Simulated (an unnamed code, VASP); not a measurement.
# Two plane-wave programs on Zr18H2SO36

```
Zr O S H
1.0
    10.79752    0.00000    0.00000
     5.39876    9.35093    0.00000
     0.00000    0.00000   19.90807
Zr O S H
18 36 1 2
Cartesian
  10.7975 2.0780 3.2347
  3.5992 2.0780 3.2347
  7.1984 2.0780 3.2347
  12.5971 5.1950 3.2347
  5.3988 5.1950 3.2347
  8.9979 5.1950 3.2347
  14.3967 8.3119 3.2347
  7.1983 8.3119 3.2347
  10.7975 8.3119 3.2347
  0.0090 -0.0442 6.0828
  3.5944 0.0024 6.0772
  7.1876 -0.0014 6.0736
  1.8401 3.1312 6.0844
  5.3973 3.1313 6.0811
  9.1201 3.0419 6.1279
  3.5880 6.2403 6.0629
  7.1870 6.2276 6.0817
  10.7875 6.2380 6.0759
  3.5813 4.1527 6.8738
  6.9858 4.2869 6.9886
  10.8618 4.1779 6.8379
  5.3917 7.2911 6.8728
  9.0042 7.2707 6.8633
  12.5806 7.2857 6.8695
  1.8105 1.0340 6.8641
  5.4066 1.0346 6.8676
  9.0163 0.9652 6.8376
  0.0000 0.0000 3.9694
  3.5992 0.0000 3.9694
  7.1984 0.0000 3.9694
  1.7996 3.1170 3.9694
  5.3988 3.1170 3.9694
  8.9979 3.1170 3.9694
  3.5992 6.2340 3.9694
  7.1983 6.2340 3.9694
  10.7975 6.2340 3.9694
  10.8013 2.0763 5.3532
  3.6060 2.0777 5.3334
  7.2232 2.1332 5.3827
  12.6125 5.2099 5.3228
  5.3726 5.2091 5.3085
  8.9640 5.1468 5.3795
  14.3917 8.2893 5.3200
  7.2027 8.3093 5.3320
  10.7950 8.3133 5.3259
  12.5971 7.2729 2.5000
  5.3988 7.2729 2.5000
  8.9979 7.2729 2.5000
  8.9979 1.0390 2.5000
  1.7996 1.0390 2.5000
  5.3988 1.0390 2.5000
  10.7975 4.1560 2.5000
  3.5992 4.1560 2.5000
  7.1983 4.1560 2.5000
  8.8092 3.2733 9.0540
  8.0831 2.1419 9.1980
  7.7495 3.9015 8.3269
```

Alike in both runs: task single point; functional revPBE; dispersion D3(BJ); k mesh 1 × 1 × 1; occupations gaussian, width 0.03 eV; no spin polarisation.

|  | VASP | unnamed code |
| --- | --- | --- |
| version | VASP 6.6.1 | unnamed code |
| potentials or method | VASP PAW PBE potentials, release 64 (Zr_sv, O, S, H) | scalar-relativistic, plane waves, PAW |
| plane-wave cutoff (eV) | 520 | 420 |
| valence electrons in the cell | 440 | 440 |

```tsv
	VASP	unnamed code	unnamed code less VASP
rms of the force components (eV/Å)	0.189	0.189	+0.0003
```

VASP's potentials were made for PBE, not for revPBE. Atom by atom the forces differ by 0.016 eV/Å (rms over components).

The k mesh is coarse, so the values compare programs but aren't converged.

Cost of the runs:

|  | VASP | unnamed code |
| --- | --- | --- |
| wall time | not given | 2.5 s |
| run on | 1 core | 4 threads |
| processor | Intel Xeon Platinum 8259CL (Skylake/Cascade Lake) | AMD EPYC 7R13 (Zen 3) |
| GPUs | none | 1 NVIDIA H100 GPU |
| launch command | `mpirun -np 1 vasp_gam > vasp.out` | not recorded |

Each run was timed once on a host shared with other jobs, which can slow it. A run may also have computed things that aren't shown. The unnamed code was a development build.
